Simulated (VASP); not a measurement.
Crystal: MgZn2TeSe2.

```xyz
6
Lattice="4.2479 0.0000 0.0000 -2.1239 3.6788 0.0000 0.0000 0.0000 10.7459" Properties=species:S:1:pos:R:3 pbc="T T T"
Mg    0.0000    0.0000    4.0784
Zn    2.1239    1.2263    8.7522
Zn    2.1239    1.2263    0.8048
Te    0.0000    2.4525    5.8900
Se    0.0000    0.0000    9.7374
Se    0.0000    2.4525    2.1532
```

The cell was generated, and may not be a known phase.

| Quantity | Value |
| --- | --- |
| Program | VASP 6.6.1 |
| Task | relaxation of cell and atoms |
| Functional | PBE |
| Potentials or basis | VASP PAW PBE potentials, release 64 (Mg, Zn, Te, Se) |
| Cutoff | 600 eV |
| k mesh | 3 × 3 × 1 |
| Occupations | gaussian, width 0.15 eV |
| Spin | no spin polarisation |

At the start: pressure -5.1 GPa; volume 27.99 Å³/atom.

Q: Where does the relaxation end?

A: Over 11 steps the energy falls by 106.3 meV/atom and the volume is 24.29 Å³/atom (-13.2 %); space group P3m1 (No. 156, to 0.1 Å) before and after.

Step by step:
| step | energy change (eV) | largest force (eV/Å) | pressure (GPa) | volume (Å³) |
| --- | --- | --- | --- | --- |
| 1 | 0.0000 | 0.6624 | -5.15 | 167.93 |
| 2 | -0.4525 | 0.5417 | -0.22 | 147.01 |
| 3 | -0.4547 | 0.5825 | 0.27 | 145.64 |
| 4 | -0.4972 | 0.4700 | 0.27 | 145.40 |
| 5 | -0.5696 | 0.3843 | 0.45 | 144.68 |
| 6 | -0.5745 | 0.3521 | 0.57 | 144.42 |
| 7 | -0.6075 | 0.3202 | -0.30 | 146.57 |
| 8 | -0.6105 | 0.3220 | -0.63 | 147.45 |
| 9 | -0.6280 | 0.1831 | 0.13 | 145.36 |
| 10 | -0.6290 | 0.1475 | 0.39 | 144.71 |
| 11 | -0.6380 | 0.0648 | 0.12 | 145.71 |

Final structure:
```
Mg Zn Te Se
1.0
     4.08608    0.00000    0.00000
    -2.04304    3.53865    0.00000
     0.00000    0.00000   10.07735
Mg Zn Te Se
1 2 1 2
Direct
  0.00000 0.00000 0.40176
  0.66667 0.33333 0.79706
  0.66667 0.33333 0.08957
  0.33333 0.66667 0.55867
  0.00000 0.00000 0.89153
  0.33333 0.66667 0.18495
```

Caveat: the k points lie up to 0.62 Å⁻¹ apart in the final cell; the relaxation stopped at a loose force limit of 0.08 eV/Å, so its end isn't a converged minimum.

Time and hardware: the PBE cell relaxation behind this (6 atoms in its input) needed 4.6 min (wall time) on one MPI rank of Intel Xeon 8481C. Command: `mpirun -np 1 vasp_std > vasp.out`. The host was shared with other jobs.
